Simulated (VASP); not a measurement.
# Au (Immm) in VASP: single point with PBE

Aim: the single point of Au with PBE.

All numbers are computed with VASP 6.6.1; they aren't measurements. Logs are shortened: lines on timing, memory, paths and dates and some standing lists are left out, and cuts for length are marked.

### Step 1. The cell of the first run

Symmetry: Immm, No. 71, orthorhombic system. Conventional cell: a = 2.810 Å, b = 2.997 Å, c = 4.214 Å, α = 90.00°, β = 90.00°, γ = 90.00°. Au (site symmetry mmm) has 12 Au at 2.81 to 3.00 Å within 3.7 Å.

### Step 2. Single point, PBE

INCAR reads:

```
PREC     = Accurate       # precision mode
ENCUT    = 520            # plane-wave cutoff, eV
EDIFF    = 1E-7           # SCF threshold, eV
ISMEAR   = 0              # smearing method
SIGMA    = 0.1            # smearing width, eV
LREAL    = F              # projectors in reciprocal space
LASPH    = T              # aspherical terms in the spheres
NELM     = 100            # most SCF steps
ALGO     = Fast           # electronic algorithm
ISIF     = 2              # what is computed and relaxed
LWAVE    = F              # write WAVECAR
LCHARG   = F              # write CHGCAR
GGA      = PE             # functional
ISYM     = 0            
NBANDS   = 24             # bands
```

KPOINTS reads:

```
regular mesh
0
Gamma
  8 4 23
```

POSCAR reads:

```
Au
1.0
    4.2144047933      0.0000000000      0.0000000000
    0.0000000000      8.4288095866      0.0000000000
   -2.1072023966      1.4048015978      1.4985836271
Au
3
Direct
    0.0000000000      0.6666666667      0.0000000000
    0.0000000000      0.3333333333      0.0000000000
    0.0000000000      0.0000000000      0.0000000000
```

Potentials or basis: VASP PAW PBE potentials, release 64 (Au).

Launch:

```console
$ cat potpaw_PBE.64/Au/POTCAR > POTCAR
$ mpirun -np 1 vasp_std > vasp.out
```

OUTCAR:

```text
PREC = Accurate
   ENCUT = 520
   EDIFF = 1E-7
   ISMEAR = 0
   LREAL = F
   LASPH = T
   NELM = 100
   ISIF = 2
   GGA = PE
   ISYM = 0

 ion  position               nearest neighbor table
   1  0.000  0.667  0.000-   3 2.81   2 2.81   3 2.94   3 2.94   2 2.94   2 2.94
   2  0.000  0.333  0.000-   3 2.81   1 2.81   3 2.94   3 2.94   1 2.94   1 2.94
   3  0.000  0.000  0.000-   1 2.81   2 2.81   1 2.94   2 2.94   1 2.94   2 2.94

IMPORTANT INFORMATION: All symmetrisations will be switched off!
NOSYMM: (Re-)initialisation of all symmetry stuff for point group C_1.

----------------------------------------------------------------------------------------

                                     Primitive cell

  volume of cell :      53.2333

  direct lattice vectors                    reciprocal lattice vectors
     4.214404793  0.000000000  0.000000000     0.237281431  0.000000000  0.333648380
     0.000000000  8.428809587  0.000000000     0.000000000  0.118640715 -0.111216127
    -2.107202397  1.404801598  1.498583627     0.000000000  0.000000000  0.667296761

  length of vectors
     4.214404793  8.428809587  2.942706638     0.409418758  0.162618099  0.667296761

  position of ions in fractional coordinates (direct lattice)
     0.000000000  0.666666667  0.000000000
     0.000000000  0.333333333  0.000000000
     0.000000000  0.000000000  0.000000000

  ion indices of the primitive-cell ions
   primitive index   ion index
                 1           1
                 2           2
                 3           3

----------------------------------------------------------------------------------------

 KPOINTS: regular mesh

Automatic generation of k-mesh.
 Grid dimensions read from file:
 generate k-points for:    8    4   23

 Generating k-lattice:

  Cartesian coordinates                     Fractional coordinates (reciprocal lattice)
     0.029660179  0.000000000  0.041706048     0.125000000  0.000000000  0.000000000
     0.000000000  0.029660179 -0.027804032     0.000000000  0.250000000  0.000000000
     0.000000000  0.000000000  0.029012903     0.000000000  0.000000000  0.043478261

  Length of vectors
     0.051177345  0.040654525  0.029012903

  Shift w.r.t. Gamma in fractional coordinates (k-lattice)
     0.000000000  0.000000000  0.000000000

 -----------------------------------------------------------------------------
|                                                                             |
|           W    W    AA    RRRRR   N    N  II  N    N   GGGG   !!!           |
|           W    W   A  A   R    R  NN   N  II  NN   N  G    G  !!!           |
|           W    W  A    A  R    R  N N  N  II  N N  N  G       !!!           |
|           W WW W  AAAAAA  RRRRR   N  N N  II  N  N N  G  GGG   !            |
|           WW  WW  A    A  R   R   N   NN  II  N   NN  G    G                |
|           W    W  A    A  R    R  N    N  II  N    N   GGGG   !!!           |
|                                                                             |
|     Your reciprocal lattice and k-lattice belong to different lattice       |
|     classes:                                                                |
|                                                                             |
|        The reciprocal lattice is base-centered monoclinic,                  |
|        whereas your k-lattice is triclinic.                                 |
|                                                                             |
|     Results are often still useful ...                                      |
|                                                                             |
 -----------------------------------------------------------------------------

 WARNING: IBZKPT: internal override: KBLOWUP is changed to .FALSE.
      ... skipping the blow-up phase ...

 Subroutine IBZKPT returns following result:
 ===========================================

 Found    370 irreducible k-points:

 Following reciprocal coordinates:
            Coordinates               Weight
  0.000000  0.000000  0.000000      1.000000
  0.125000  0.000000  0.000000      2.000000
  0.250000  0.000000  0.000000      2.000000
  0.375000  0.000000  0.000000      2.000000
  0.500000  0.000000  0.000000      1.000000
  0.000000  0.250000 -0.000000      2.000000
[... 16 lines left out ...]
  0.500000  0.000000  0.043478      2.000000
 -0.375000  0.000000  0.043478      2.000000
 [... further k-points ...]
   k-points           NKPTS =    370   k-points in BZ     NKDIM =    370   number of bands    NBANDS=     24
   number of dos      NEDOS =    301   number of ions     NIONS =      3
   total plane-waves  NPLWV =  49152
   dimension x,y,z NGX =    32 NGY =   64 NGZ =   24
   dimension x,y,z NGXF=    64 NGYF=  128 NGZF=   48
   ions per type =               3
   NGX,Y,Z   is equivalent  to a cutoff of  12.62, 12.62, 13.56 a.u.
   NGXF,Y,Z  is equivalent  to a cutoff of  25.25, 25.25, 27.12 a.u.
 SYSTEM =  unknown system
   PREC   = accura    normal or accurate (medium, high low for compatibility)
   ISTART =      0    job   : 0-new  1-cont  2-samecut
   ICHARG =      2    charge: 1-file 2-atom 10-const
   ISPIN  =      1    spin polarized calculation?
   LNONCOLLINEAR =      F non collinear calculations
   LSORBIT =      F    spin-orbit coupling
   LASPH  =      T    aspherical Exc in radial PAW
   ENCUT  =  520.0 eV  38.22 Ry    6.18 a.u.   7.84 15.67  5.47*2*pi/ulx,y,z
   NELM   =    100;   NELMIN=  2; NELMDL= -5     # of ELM steps
   EDIFF  = 0.1E-06   stopping-criterion for ELM
   LREAL  =      F    real-space projection
   EDIFFG = 0.1E-05   stopping-criterion for IOM
   NSW    =      0    number of steps for IOM
   IBRION =     -1    ionic relax: 0-MD 1-quasi-New 2-CG
   NFREE  =      0    steps in history (QN), initial steepest desc. (CG)
   ISIF   =      2    stress and relaxation
   ISYM   =      0    0-nonsym 1-usesym 2-fastsym
   POTIM  = 0.5000    time-step for ionic-motion
   TEBEG  =    0.0;   TEEND  =   0.0 temperature during run
   PSTRESS=    0.0 pullay stress
   NELECT =      33.0000    total number of electrons
   NUPDOWN=      -1.0000    fix difference up-down
   EMIN   =  10.00;   EMAX   =-10.00  energy-range for DOS
   EFERMI =   0.00;   METHOD = LEGACY
   ISMEAR =     0;   SIGMA  =   0.10  broadening in eV -4-tet -1-fermi 0-gaus
   EFERMI_NEDOS =   21; number of points for ismear=-14 and -15
   IALGO  =     68    algorithm
   IMIX   =      4    mixing-type and parameters
     AMIX     =   0.40;   BMIX     =  1.00
     AMIX_MAG =   1.60;   BMIX_MAG =  1.00
  volume/ion in A,a.u.               =      17.74       119.75
  Fermi-wavevector in a.u.,A,eV,Ry     =   1.395891  2.637852 26.511129  1.948513
  Thomas-Fermi vector in A             =   2.519299
   LORBIT       =      0    0 simple, 1 ext, 2 COOP (PROOUT), +10 PAW based schemes
   GGA     = PE    functional components
   LHFCALC =     F    Hartree Fock is set to
   AEXX    =    0.0000 exact exchange contribution
   IVDW    =     0    specifies the selected vdW correction
   LEPSILON=     F    determine dielectric tensor
   LRPA    =     F    only Hartree local field effects (RPA)
 non-spin polarized calculation
 RMM-DIIS sequential band-by-band and
 Gauss-broadening in eV      SIGMA  =   0.10
  energy-cutoff  :      520.00
  volume of cell :       53.23
 maximum number of plane-waves:      1456
   NGX = 15   NGY = 31   NGZ = 11

 number of electron      33.0000001 magnetization

 Free energy of the ion-electron system (eV)
  ---------------------------------------------------
  ext. energy  EPLUGINS =         0.00000000
  ---------------------------------------------------
  free energy    TOTEN  =        -9.63236978 eV

  energy without entropy =       -9.62773368  energy(sigma->0) =       -9.63005173

 E-fermi :   8.8693     XC(G=0): -12.4732

 val. band max:        8.8676350451   @ k =   0.3750   0.2500   0.1304
 cond. band min:       8.8701755965   @ k =  -0.1250  -0.2500   0.4348
 fundamental gap:      0.0025405514
 Fermi energy:         8.8693411683

 k-point     1 :       0.0000    0.0000    0.0000
  band No.  band energies     occupation
      1      -0.6254      2.00000
      2       2.3436      2.00000
      3       2.3436      2.00000
      4       2.8505      2.00000
      5       2.8505      2.00000
      6       4.0778      2.00000
[... 16 lines left out ...]
     23      21.3268      0.00000
     24      21.3268      0.00000

 k-point     2 :       0.1250    0.0000    0.0000
  band No.  band energies     occupation
      1      -0.1454      2.00000
      2       2.2464      2.00000
      3       2.4821      2.00000
      4       2.8004      2.00000
      5       3.3454      2.00000
      6       4.0123      2.00000
[... 16 lines left out ...]
     23      22.8681      0.00000
     24      23.1091      0.00000

 k-point     3 :       0.2500    0.0000    0.0000
  band No.  band energies     occupation
      1       0.9966      2.00000
      2       1.8906      2.00000
      3       2.7305      2.00000
      4       3.2883      2.00000
      5       4.1096      2.00000
      6       4.2389      2.00000
[... 16 lines left out ...]
     23      21.1915      0.00000
     24      23.9643      0.00000
[... 514 lines left out ...]
 k-point    23 :       0.5000    0.0000    0.0435
  band No.  band energies     occupation
      1       1.7826      2.00000
      2       2.2189      2.00000
      3       3.0133      2.00000
      4       3.8225      2.00000
      5       3.9487      2.00000
      6       4.2196      2.00000
[... 16 lines left out ...]
     23      22.6561      0.00000
     24      22.9924      0.00000

 k-point    24 :      -0.3750    0.0000    0.0435
  band No.  band energies     occupation
      1       1.5308      2.00000
      2       1.9237      2.00000
      3       3.0217      2.00000
      4       3.6759      2.00000
      5       4.0986      2.00000
      6       4.3096      2.00000
[... 16 lines left out ...]
     23      22.4238      0.00000
     24      23.3844      0.00000

 [... further k-points ...]

------------------------ aborting loop because EDIFF is reached ----------------------------------------

  FORCE on cell =-STRESS in cart. coord.  units (eV):
  Direction    XX          YY          ZZ          XY          YZ          ZX
  --------------------------------------------------------------------------------------
  -------------------------------------------------------------------------------------
  Total        0.4275817      1.4489912      0.1773647     -0.0026981     -0.0000577     -0.0597737
  in kB       12.8690422     43.6106793      5.3381948     -0.0812045     -0.0017366     -1.7990243
  external PRESSURE =      20.6059721 kB  Pullay stress =       0.0000000 kB

 VOLUME and BASIS-vectors are now :
 -----------------------------------------------------------------------------
  energy-cutoff  :      520.00
  volume of cell :       53.23
      direct lattice vectors                 reciprocal lattice vectors
     4.214404793  0.000000000  0.000000000     0.237281431  0.000000000  0.333648380
     0.000000000  8.428809587  0.000000000     0.000000000  0.118640715 -0.111216127
    -2.107202397  1.404801598  1.498583627     0.000000000  0.000000000  0.667296761

 POSITION                                       TOTAL-FORCE (eV/Angst)
 -----------------------------------------------------------------------------------
      0.00000      5.61921      0.00000         0.000003     -0.000019     -0.000004
      0.00000      2.80960      0.00000        -0.000003      0.000019      0.000004
      0.00000      0.00000      0.00000        -0.000000      0.000000      0.000000
 -----------------------------------------------------------------------------------
    total drift:                                0.000000     -0.000000      0.000000

  FREE ENERGIE OF THE ION-ELECTRON SYSTEM (eV)
  ---------------------------------------------------
  free  energy   TOTEN  =        -9.6323697792 eV

  energy  without entropy=       -9.6277336750  energy(sigma->0) =       -9.63005173
```

Run time: 7.7 min. Hardware: 1 thread of AMD EPYC 9R45 (Zen 5), shared host; peak memory 0.46 GiB.

Results:

| Property | Result |
| --- | --- |
| Free energy | -9.6324 eV |
| Pressure | 2.1 GPa |
| Band gap on the k mesh | zero (an odd number of electrons rules out a gap without spin polarisation) |

Caveat: spin-orbit coupling is left out, which moves the levels of the heavy elements.
